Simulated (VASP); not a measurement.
Here is a VASP 6.6.1 calculation.

The input INCAR:

```
SYSTEM = Mo
PREC = Accurate
ENCUT = 520
EDIFF = 1E-7
ISMEAR = 0
SIGMA = 0.1
LREAL = .False.
LASPH = .True.
NELM = 60
ALGO = Normal
ISIF = 2
LWAVE = .False.
LCHARG = .False.
LDIPOL = .True.
IDIPOL = 3
DIPOL = 0.5 0.5 0.500
GGA = PE
IBRION = 2
NSW = 90
EDIFFG = -0.03
KPAR = 4
```

The input KPOINTS:

```
Automatic mesh
0
Gamma
  4 4 1
  0 0 0
```

Contents of POSCAR:

```
Mo
1.0
    5.4740406974      0.0000000000      0.0000000000
   -1.8246802325      5.1609750635      0.0000000000
    0.0000000000      0.0000000000     20.4695355133
Mo
12
Selective dynamics
Direct
    0.2500000000      0.2500000000      0.3908246963  F F F
    0.2500000000      0.7500000000      0.3908246963  F F F
    0.7500000000      0.2500000000      0.3908246963  F F F
    0.7500000000      0.7500000000      0.3908246963  F F F
    0.5000000000      0.5000000000      0.5000000000  T T T
    0.5000000000      0.0000000000      0.5000000000  T T T
    0.0000000000      0.5000000000      0.5000000000  T T T
    0.0000000000      0.0000000000      0.5000000000  T T T
    0.7500000000      0.7500000000      0.6091753037  T T T
    0.7500000000      0.2500000000      0.6091753037  T T T
    0.2500000000      0.7500000000      0.6091753037  T T T
    0.2500000000      0.2500000000      0.6091753037  T T T
```

Potentials or basis: VASP PAW PBE potentials, release 64 (Mo_sv).

Run with:

```console
$ cat potpaw_PBE.64/Mo_sv/POTCAR > POTCAR
$ mpirun -np 4 vasp_std > vasp.out
```

**Question.** What does it give for the band gap on the k mesh?

**Answer.** Zero (bands 84 and 85 overlap by 1.91 eV).

**Question.** Estimate the energy gained by relaxing.

**Answer.** 21.7 meV/atom.

Final structure:
```
CELL_PARAMETERS angstrom
5.47404 0.00000 0.00000
-1.82468 5.16098 0.00000
0.00000 0.00000 20.46954
ATOMIC_POSITIONS crystal
Mo 0.25000 0.25000 0.39082
Mo 0.25000 0.75000 0.39082
Mo 0.75000 0.25000 0.39082
Mo 0.75000 0.75000 0.39082
Mo 0.50000 0.50000 0.49563
Mo 0.50000 0.00000 0.49563
Mo 0.00000 0.50000 0.49563
Mo 0.00000 0.00000 0.49563
Mo 0.75000 0.75000 0.60041
Mo 0.75000 0.25000 0.60041
Mo 0.25000 0.75000 0.60041
Mo 0.25000 0.25000 0.60041
```

The PBE relaxation behind this (12 atoms in its input) took 18 min of wall time on 4 MPI ranks of Intel Xeon 6975P-C (Granite Rapids). The host was shared with other jobs, which can slow a run.
